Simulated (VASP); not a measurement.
A run of VASP 6.6.1 is set up as follows.

The input INCAR:

```
SYSTEM = Hf2SiO4
PREC = Accurate
ENCUT = 600
EDIFF = 1E-6
ISMEAR = 0
SIGMA = 0.2
LREAL = .FALSE.
LASPH = .TRUE.
NELM = 120
ALGO = Normal
ISIF = 2
LWAVE = .FALSE.
LCHARG = .FALSE.
GGA = PE
NBANDS = 33
GGA_COMPAT = .FALSE.
```

The input KPOINTS:

```
Automatic mesh
0
G
  4 4 4
  0 0 0
```

POSCAR

```
Hf2SiO4
1.0
    3.9673477036     -2.4728540823      0.3412045485
    3.9673477036      2.4728540823      0.3412045485
    0.2397622026      0.0000000000      3.8231025766
Hf Si O
2 1 4
Direct
    0.3331641312      0.3331641312      0.3180574466
    0.6668358688      0.6668358688      0.6819425534
    0.0000000000      0.0000000000      0.0000000000
    0.1494668198      0.6335611507      0.7915301936
    0.3664388493      0.8505331802      0.2084698064
    0.8505331802      0.3664388493      0.2084698064
    0.6335611507      0.1494668198      0.7915301936
```

Potentials or basis: VASP PAW PBE potentials, release 64 (Hf_pv, Si, O).

Launch:

```console
$ cat potpaw_PBE.64/Hf_pv/POTCAR potpaw_PBE.64/Si/POTCAR potpaw_PBE.64/O/POTCAR > POTCAR
$ mpirun -np 1 vasp_std > vasp.out
```

**Question.** Estimate the largest force.

**Answer.** 0.108 eV/Å.

**Question.** Estimate the pressure.

**Answer.** -2.4 GPa.

**Question.** Estimate the band gap on the k mesh.

**Answer.** Zero (bands 24 and 25 overlap by 0.06 eV).

Stress tensor (GPa, compression positive):
```
-2.72  0.00 -0.60
 0.00 -2.00  0.00
-0.60  0.00 -2.53
```

Caveat: the k points lie up to 0.41 Å⁻¹ apart; spin-orbit coupling is left out, which moves the levels of the heavy elements.

Time and hardware: the PBE single point behind this (7 atoms in its input) took 86 s on one MPI rank of Intel Xeon (Emerald Rapids). The host was shared, so the time is rough.
